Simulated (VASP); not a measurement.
# BaTiO3 (Amm2) in VASP: single point with PBEsol

Aim: the single point of BaTiO3 with PBEsol.

Everything below comes from runs of VASP 6.6.1. Logs are shortened: lines on timing, memory, paths and dates and some standing lists are left out, and cuts for length are marked.

### 1 The cell of the first run

The structure is orthorhombic, space group Amm2 (No. 38). Conventional cell: a = 3.950 Å, b = 5.657 Å, c = 5.679 Å, α = 90.00°, β = 90.00°, γ = 90.00°. Ba (site symmetry mm2) has 12 O at 2.75 to 2.93 Å and 8 Ti at 3.40 to 3.52 Å within 3.6 Å. Within 2.5 Å of Ti (site symmetry mm2) lie 6 O at 1.87 to 2.15 Å. O (site symmetry m) has 2 Ti at 1.87 to 2.15 Å within 2.5 Å. Within 2.6 Å of O (site symmetry mm2) lie 2 Ti at 1.98 Å.

### 2 Single point, PBEsol

Contents of INCAR:

```
ALGO     = Normal         # electronic algorithm
EDIFF    = 1E-6           # SCF threshold, eV
ENCUT    = 1340           # plane-wave cutoff, eV
GGA      = PS             # functional
GGA_COMPAT= False        
ISIF     = 2              # what is computed and relaxed
ISMEAR   = -1             # smearing method
LASPH    = True           # aspherical terms in the spheres
LCHARG   = False          # write CHGCAR
LREAL    = False          # projectors in reciprocal space
LWAVE    = False          # write WAVECAR
NBANDS   = 28             # bands
NELM     = 120            # most SCF steps
PREC     = Accurate       # precision mode
SIGMA    = 0.02           # smearing width, eV
```

Contents of KPOINTS:

```
k-points
0
Gamma
  6 6 6
```

Contents of POSCAR:

```
BaTiO3
1.0
    3.9496487782      0.0000000000      0.0000000000
    0.0000000000      2.8283135886      2.8393178578
    0.0000000000     -2.8283135886      2.8393178578
Ba Ti O
1 1 3
Direct
    0.0000000000      0.0036852766      0.0036852766
    0.5000000000      0.5165361125      0.5165361125
    0.5000000000      0.9813991695      0.4903055006
    0.5000000000      0.4903055006      0.9813991695
    0.0000000000      0.4879739408      0.4879739408
```

Potentials or basis: VASP PAW PBE potentials, release 64 (Ba_sv, Ti_sv, O_h).

Started as:

```
cat potpaw_PBE.64/Ba_sv/POTCAR potpaw_PBE.64/Ti_sv/POTCAR potpaw_PBE.64/O_h/POTCAR > POTCAR
mpirun -np 1 vasp_std > vasp.out
```

OUTCAR:

```text
EDIFF = 1E-6
   ENCUT = 1340
   GGA = PS
   ISIF = 2
   ISMEAR = -1
   LASPH = True
   LREAL = False
   NELM = 120
   PREC = Accurate

 ion  position               nearest neighbor table
   1  0.000  0.004  0.004-   5 2.75   4 2.78   3 2.78   3 2.78   4 2.78   5 2.83   5 2.83   4 2.85
                             3 2.85   3 2.85   4 2.85   5 2.93   2 3.40   2 3.40   2 3.45   2 3.45
   2  0.500  0.517  0.517-   3 1.87   4 1.87   5 1.98   5 1.98   3 2.15   4 2.15   1 3.40   1 3.40
                             1 3.45   1 3.45   1 3.45   1 3.45   1 3.52   1 3.52
   3  0.500  0.981  0.490-   2 1.87   2 2.15   1 2.78   1 2.78   1 2.85   1 2.85
   4  0.500  0.490  0.981-   2 1.87   2 2.15   1 2.78   1 2.78   1 2.85   1 2.85
   5  0.000  0.488  0.488-   2 1.98   2 1.98   1 2.75   1 2.83   1 2.83   1 2.93

  LATTYP: Found a base centered orthorhombic cell.
 ALAT       =     5.6566271772
 B/A-ratio  =     1.0038907529
 C/A-ratio  =     0.6982338865

  Lattice vectors:

 A1 = (   0.0000000000,   2.8283135886,  -2.8393178578)
 A2 = (   0.0000000000,   2.8283135886,   2.8393178578)
 A3 = (   3.9496487782,   0.0000000000,   0.0000000000)

Analysis of symmetry for initial positions (statically):
=====================================================================
 Subroutine PRICEL returns:
 Original cell was already a primitive cell.

 Routine SETGRP: Setting up the symmetry group for a
 base centered orthorhombic supercell.

 Subroutine GETGRP returns: Found  4 space group operations
 (whereof  4 operations were pure point group operations)
 out of a pool of  8 trial point group operations.

The static configuration has the point symmetry C_2v.

Analysis of symmetry for dynamics (positions and initial velocities):
=====================================================================
 Subroutine PRICEL returns:
 Original cell was already a primitive cell.

 Routine SETGRP: Setting up the symmetry group for a
 base centered orthorhombic supercell.

 Subroutine GETGRP returns: Found  4 space group operations
 (whereof  4 operations were pure point group operations)
 out of a pool of  8 trial point group operations.

The dynamic configuration has the point symmetry C_2v.

 Subroutine INISYM returns: Found  4 space group operations
 (whereof  4 operations are pure point group operations),
 and found     1 'primitive' translations

----------------------------------------------------------------------------------------

                                     Primitive cell

  volume of cell :      63.4352

  direct lattice vectors                    reciprocal lattice vectors
     3.949648778  0.000000000  0.000000000     0.253187070  0.000000000  0.000000000
     0.000000000  2.828313589  2.839317858     0.000000000  0.176783792  0.176098635
     0.000000000 -2.828313589  2.839317858     0.000000000 -0.176783792  0.176098635

  length of vectors
     3.949648778  4.007628183  4.007628183     0.253187070  0.249526027  0.249526027

  position of ions in fractional coordinates (direct lattice)
     0.000000000  0.003685277  0.003685277
     0.500000000  0.516536112  0.516536112
     0.500000000  0.981399170  0.490305501
     0.500000000  0.490305501  0.981399170
     0.000000000  0.487973941  0.487973941

  ion indices of the primitive-cell ions
   primitive index   ion index
                 1           1
                 2           2
                 3           3
                 4           4
                 5           5

----------------------------------------------------------------------------------------

 KPOINTS: k-points

Automatic generation of k-mesh.
 Grid dimensions read from file:
 generate k-points for:    6    6    6

 Generating k-lattice:

  Cartesian coordinates                     Fractional coordinates (reciprocal lattice)
     0.042197845  0.000000000  0.000000000     0.166666667  0.000000000  0.000000000
     0.000000000  0.029463965  0.029349773     0.000000000  0.166666667  0.000000000
     0.000000000 -0.029463965  0.029349773     0.000000000  0.000000000  0.166666667

  Length of vectors
     0.042197845  0.041587671  0.041587671

  Shift w.r.t. Gamma in fractional coordinates (k-lattice)
     0.000000000  0.000000000  0.000000000

 Subroutine IBZKPT returns following result:
 ===========================================

 Found     52 irreducible k-points:

 Following reciprocal coordinates:
            Coordinates               Weight
  0.000000  0.000000  0.000000      1.000000
  0.166667  0.000000  0.000000      2.000000
  0.333333  0.000000  0.000000      2.000000
  0.500000  0.000000  0.000000      1.000000
  0.000000  0.166667  0.000000      4.000000
  0.166667  0.166667  0.000000      8.000000
[... 16 lines left out ...]
  0.333333  0.333333  0.166667      8.000000
  0.500000  0.333333  0.166667      4.000000
 [... further k-points ...]
   k-points           NKPTS =     52   k-points in BZ     NKDIM =     52   number of bands    NBANDS=     28
   number of dos      NEDOS =    301   number of ions     NIONS =      5
   total plane-waves  NPLWV = 110592
   dimension x,y,z NGX =    48 NGY =   48 NGZ =   48
   dimension x,y,z NGXF=    96 NGYF=   96 NGZF=   96
   ions per type =               1   1   3
   NGX,Y,Z   is equivalent  to a cutoff of  20.20, 19.91, 19.91 a.u.
   NGXF,Y,Z  is equivalent  to a cutoff of  40.41, 39.82, 39.82 a.u.
 SYSTEM =  unknown system
   PREC   = accura    normal or accurate (medium, high low for compatibility)
   ISTART =      0    job   : 0-new  1-cont  2-samecut
   ICHARG =      2    charge: 1-file 2-atom 10-const
   ISPIN  =      1    spin polarized calculation?
   LNONCOLLINEAR =      F non collinear calculations
   LSORBIT =      F    spin-orbit coupling
   LASPH  =      T    aspherical Exc in radial PAW
   ENCUT  = 1340.0 eV  98.49 Ry    9.92 a.u.  11.79 11.96 11.96*2*pi/ulx,y,z
   NELM   =    120;   NELMIN=  2; NELMDL= -5     # of ELM steps
   EDIFF  = 0.1E-05   stopping-criterion for ELM
   LREAL  =      F    real-space projection
   EDIFFG = 0.1E-04   stopping-criterion for IOM
   NSW    =      0    number of steps for IOM
   IBRION =     -1    ionic relax: 0-MD 1-quasi-New 2-CG
   NFREE  =      0    steps in history (QN), initial steepest desc. (CG)
   ISIF   =      2    stress and relaxation
   ISYM   =      2    0-nonsym 1-usesym 2-fastsym
   POTIM  = 0.5000    time-step for ionic-motion
   TEBEG  =    0.0;   TEEND  =   0.0 temperature during run
   PSTRESS=    0.0 pullay stress
   NELECT =      40.0000    total number of electrons
   NUPDOWN=      -1.0000    fix difference up-down
   EMIN   =  10.00;   EMAX   =-10.00  energy-range for DOS
   EFERMI =   0.00;   METHOD = LEGACY
   ISMEAR =    -1;   SIGMA  =   0.02  broadening in eV -4-tet -1-fermi 0-gaus
   EFERMI_NEDOS =   21; number of points for ismear=-14 and -15
   IALGO  =     38    algorithm
   IMIX   =      4    mixing-type and parameters
     AMIX     =   0.40;   BMIX     =  1.00
     AMIX_MAG =   1.60;   BMIX_MAG =  1.00
  volume/ion in A,a.u.               =      12.69        85.62
  Fermi-wavevector in a.u.,A,eV,Ry     =   1.403842  2.652876 26.813975  1.970772
  Thomas-Fermi vector in A             =   2.526463
   LORBIT       =      0    0 simple, 1 ext, 2 COOP (PROOUT), +10 PAW based schemes
   GGA     = PS    functional components
   LHFCALC =     F    Hartree Fock is set to
   AEXX    =    0.0000 exact exchange contribution
   IVDW    =     0    specifies the selected vdW correction
   LEPSILON=     F    determine dielectric tensor
   LRPA    =     F    only Hartree local field effects (RPA)
 non-spin polarized calculation
  energy-cutoff  :     1340.00
  volume of cell :       63.44
 maximum number of plane-waves:      7096
 NGX is ok and might be reduce to    48

 number of electron      40.0000002 magnetization

 Free energy of the ion-electron system (eV)
  ---------------------------------------------------
  ext. energy  EPLUGINS =         0.00000000
  ---------------------------------------------------
  free energy    TOTEN  =       -42.02758601 eV

  energy without entropy =      -42.02758601  energy(sigma->0) =      -42.02758601

 E-fermi :   4.5621     XC(G=0): -11.5652

 val. band max:        4.1287766750   @ k =   0.5000   0.5000   0.5000
 cond. band min:       6.2233874777   @ k =   0.0000   0.0000   0.0000
 fundamental gap:      2.0946108027
 Fermi energy:         4.5620937041

 k-point     1 :       0.0000    0.0000    0.0000
  band No.  band energies     occupation
      1     -51.9664      2.00000
      2     -28.3491      2.00000
      3     -28.3436      2.00000
      4     -28.3009      2.00000
      5     -20.6300      2.00000
      6     -12.6979      2.00000
[... 20 lines left out ...]
     27       9.1386      0.00000
     28      11.3875      0.00000

 k-point     2 :       0.1667    0.0000    0.0000
  band No.  band energies     occupation
      1     -51.9661      2.00000
      2     -28.3484      2.00000
      3     -28.3430      2.00000
      4     -28.3170      2.00000
      5     -20.5959      2.00000
      6     -12.7247      2.00000
[... 20 lines left out ...]
     27       9.6682      0.00000
     28      12.0630      0.00000

 k-point     3 :       0.3333    0.0000    0.0000
  band No.  band energies     occupation
      1     -51.9654      2.00000
      2     -28.3492      2.00000
      3     -28.3472      2.00000
      4     -28.3415      2.00000
      5     -20.5262      2.00000
      6     -12.8698      2.00000
[... 20 lines left out ...]
     27      10.8789      0.00000
     28      12.4006      0.00000

 k-point     4 :       0.5000    0.0000    0.0000
  band No.  band energies     occupation
      1     -51.9651      2.00000
      2     -28.3649      2.00000
      3     -28.3465      2.00000
      4     -28.3410      2.00000
      5     -20.4904      2.00000
      6     -12.9649      2.00000
[... 20 lines left out ...]
     27      11.7234      0.00000
     28      12.3140      0.00000

 k-point     5 :       0.0000    0.1667    0.0000
  band No.  band energies     occupation
      1     -51.9662      2.00000
      2     -28.3606      2.00000
      3     -28.3453      2.00000
      4     -28.3004      2.00000
      5     -20.5991      2.00000
      6     -12.7250      2.00000
[... 20 lines left out ...]
     27       9.6640      0.00000
     28      12.0469      0.00000

 k-point     6 :       0.1667    0.1667    0.0000
  band No.  band energies     occupation
      1     -51.9658      2.00000
      2     -28.3599      2.00000
      3     -28.3447      2.00000
      4     -28.3164      2.00000
      5     -20.5679      2.00000
      6     -12.7059      2.00000
[... 463 lines left out ...]
      5     -20.5140      2.00000
      6     -12.7603      2.00000
[... 20 lines left out ...]
     27      11.4181      0.00000
     28      12.8140      0.00000

 k-point    22 :       0.1667    0.3333    0.1667
  band No.  band energies     occupation
      1     -51.9651      2.00000
      2     -28.3858      2.00000
      3     -28.3572      2.00000
      4     -28.3145      2.00000
      5     -20.4899      2.00000
      6     -12.6527      2.00000
[... 20 lines left out ...]
     27      11.5889      0.00000
     28      12.6127      0.00000

 k-point    23 :       0.3333    0.3333    0.1667
  band No.  band energies     occupation
      1     -51.9644      2.00000
      2     -28.3839      2.00000
      3     -28.3558      2.00000
      4     -28.3457      2.00000
      5     -20.4407      2.00000
      6     -12.4718      2.00000
[... 20 lines left out ...]
     27      12.3531      0.00000
     28      12.5080      0.00000

 k-point    24 :       0.5000    0.3333    0.1667
  band No.  band energies     occupation
      1     -51.9641      2.00000
      2     -28.3830      2.00000
      3     -28.3612      2.00000
      4     -28.3551      2.00000
      5     -20.4157      2.00000
      6     -12.4199      2.00000
[... 20 lines left out ...]
     27      12.3201      0.00000
     28      12.7388      0.00000

 [... further k-points ...]

------------------------ aborting loop because EDIFF is reached ----------------------------------------

  FORCE on cell =-STRESS in cart. coord.  units (eV):
  Direction    XX          YY          ZZ          XY          YZ          ZX
  --------------------------------------------------------------------------------------
  -------------------------------------------------------------------------------------
  Total        0.7000671      0.7055810      0.6860386      0.0000000      0.0000000      0.0000000
  in kB       17.6815444     17.8208083     17.3272281      0.0000000      0.0000000      0.0000000
  external PRESSURE =      17.6098603 kB  Pullay stress =       0.0000000 kB

 VOLUME and BASIS-vectors are now :
 -----------------------------------------------------------------------------
  energy-cutoff  :     1340.00
  volume of cell :       63.44
      direct lattice vectors                 reciprocal lattice vectors
     3.949648778  0.000000000  0.000000000     0.253187070  0.000000000  0.000000000
     0.000000000  2.828313589  2.839317858     0.000000000  0.176783792  0.176098635
     0.000000000 -2.828313589  2.839317858     0.000000000 -0.176783792  0.176098635

 POSITION                                       TOTAL-FORCE (eV/Angst)
 -----------------------------------------------------------------------------------
      0.00000      0.00000      0.02093         0.000000      0.000000     -0.040188
      1.97482      0.00000      2.93322         0.000000      0.000000     -0.023710
      1.97482      1.38897      4.17864         0.000000      0.003569      0.022460
      1.97482     -1.38897      4.17864         0.000000     -0.003569      0.022460
      0.00000      0.00000      2.77103         0.000000      0.000000      0.018978
 -----------------------------------------------------------------------------------
    total drift:                                0.000000      0.000000     -0.000085

  FREE ENERGIE OF THE ION-ELECTRON SYSTEM (eV)
  ---------------------------------------------------
  free  energy   TOTEN  =       -42.0275860133 eV

  energy  without entropy=      -42.0275860133  energy(sigma->0) =      -42.02758601
```

It took 6.6 min on 1 thread of Intel Xeon Platinum 8259CL at 2.50GHz (Skylake/Cascade Lake), shared host; peak memory 0.59 GiB.

What came out:

```yaml
Free_energy: -42.0276 eV
Pressure: 1.8 GPa
Largest_force: 0.040 eV/Å
Band_gap_on_the_k_mesh: 2.09 eV (least direct gap 2.44 eV)
```

Forces on the atoms (eV/Å):
```
Ba   0.000  0.000 -0.040
Ti   0.000  0.000 -0.024
O    0.000  0.004  0.022
O    0.000 -0.004  0.022
O    0.000  0.000  0.019
```

Levels at points of the mesh, in eV from the valence-band top:
| k point | band 18 | band 19 | band 20 | band 21 | band 22 | band 23 |
| --- | --- | --- | --- | --- | --- | --- |
| (0.00, 0.00, 0.00) | -0.45 | -0.44 | -0.35 | 2.09 | 2.28 | 2.36 |
| (0.50, 0.00, 0.00) | -1.65 | -1.12 | -0.98 | 2.49 | 3.71 | 3.86 |
| (0.00, 0.50, 0.00) | -1.76 | -0.91 | -0.77 | 2.33 | 3.76 | 3.78 |
| (0.50, 0.50, 0.00) | -0.93 | -0.91 | -0.09 | 3.80 | 3.81 | 4.17 |
| (0.00, 0.50, 0.50) | -0.92 | -0.86 | -0.23 | 3.76 | 3.80 | 4.11 |
| (0.50, 0.50, 0.50) | -0.14 | -0.02 | 0.00 | 4.35 | 4.38 | 4.47 |

Caveat: the PAW data sets were made with another functional, which shifts forces and pressure a little; spin-orbit coupling is left out, which moves the levels of the heavy elements.
